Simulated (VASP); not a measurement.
Input of a VASP 6.6.1 run:

File INCAR:

```
SYSTEM = WS2
PREC = Accurate
ENCUT = 400
EDIFF = 1E-6
ISMEAR = 0
SIGMA = 0.02
LREAL = .False.
LASPH = .True.
NELM = 120
ALGO = Normal
ISIF = 2
LWAVE = .False.
LCHARG = .True.
LDIPOL = .True.
IDIPOL = 3
DIPOL = 0.5 0.5 0.500
GGA = PE
IVDW = 12
LELF = .True.
LVHAR = .True.
LVACPOTAV = .True.
NBANDS = 20
GGA_COMPAT = .False.
NELMDL = -8
```

File KPOINTS:

```
Automatic mesh
0
Gamma
  12 12 1
  0 0 0
```

File POSCAR:

```
WS2
1.0
    3.2860000000      0.0000000000      0.0000000000
   -1.6430000000      2.8457594768      0.0000000000
    0.0000000000      0.0000000000     32.0000000000
W S
1 2
Direct
    0.0000000000      0.0000000000      0.5000000000
    0.3333333333      0.6666666667      0.5505312500
    0.3333333333      0.6666666667      0.4494687500
```

Potentials or basis: VASP PAW PBE potentials, release 64 (W_sv, S).

Command:

```bash
$ cat potpaw_PBE.64/W_sv/POTCAR potpaw_PBE.64/S/POTCAR > POTCAR
$ mpirun -np 1 vasp_std > vasp.out
```

Problem. Predict the band gap on the k mesh.

Solution. 1.60 eV.

Problem. What does it give for the ionisation potential of the upper face?

Solution. 5.71 eV.

Forces in eV/Å, atoms in the order of the input:
```
W    0.000  0.000  0.000
S    0.000  0.000 -1.442
S    0.000  0.000  1.442
```

Caveat: spin-orbit coupling is left out, which moves the levels of the heavy elements.

The PBE+D3(BJ) single point behind this (3 atoms in its input) took 4.9 min of wall time on one MPI rank of Intel Xeon 8481C. The host was shared, so the time is rough.
